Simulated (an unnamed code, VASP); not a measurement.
**HfN: VASP beside the unnamed code**

```
CELL_PARAMETERS angstrom
0.00000 2.22083 2.27381
2.27381 0.00000 2.27381
2.27381 2.22083 0.00000
ATOMIC_POSITIONS crystal
Hf 0.00100 0.99900 0.00100
N 0.48720 0.51280 0.48720
```

Alike in both runs: task single point; functional revPBE; k mesh 16 × 16 × 16; occupations gaussian, width 0.15 eV; no spin polarisation; Hubbard terms Hf d U = 4.0 eV.

```csv
,VASP,unnamed code
version,VASP 6.6.1,unnamed code
potentials or method,"VASP PAW PBE potentials, release 64 (Hf_pv, N)","scalar-relativistic, plane waves, PAW"
plane-wave cutoff (eV),600,520
valence electrons in the cell,15,31
```

The unnamed code gave:

| Item | Value |
| --- | --- |
| gap on the k mesh at the Fermi level (eV) | none |
| pressure (GPa) | 16.7 |
| traceless stress, the component that is largest in VASP (GPa) | 9.81 |
| rms of the force components (eV/Å) | 0.543 |

Task: Which values does VASP return?

Result: gap on the k mesh at the Fermi level (eV): none; pressure (GPa): 24.6; traceless stress, the component that is largest in VASP (GPa): 10.86; rms of the force components (eV/Å): 0.618.

VASP's potentials were made for PBE, not for revPBE. The programs project onto different local orbitals, so the same U acts differently, and such runs can settle in different states. Atom by atom the forces differ by 0.075 eV/Å (rms over components). A gap of «none» marks a metal or a gap that the smearing closes. VASP's potentials hold 15 valence electrons a cell and the unnamed code's 31, so a difference there can come from the potentials and not from the codes. The unnamed code's warnings: filled band counts differ across k points.

Spin-orbit coupling is off throughout.

Run times:

|  | VASP | unnamed code |
| --- | --- | --- |
| wall time | not given | 21 s |
| run on | 1 core | 1 thread |
| processor | Intel Xeon 8259CL | Intel Xeon Platinum 8488C (Sapphire Rapids) |
| launch command | `mpirun -np 1 vasp_std > vasp.out` | `dft run input.yaml --threads 1 --pin off --max-ram 2048MiB --backend cpu --events-out ev --progress --plain --runs-dir out` |

Each time is that of a single run on a shared host, so it is rough. A run may also have computed things that aren't shown. The unnamed code was a development build.
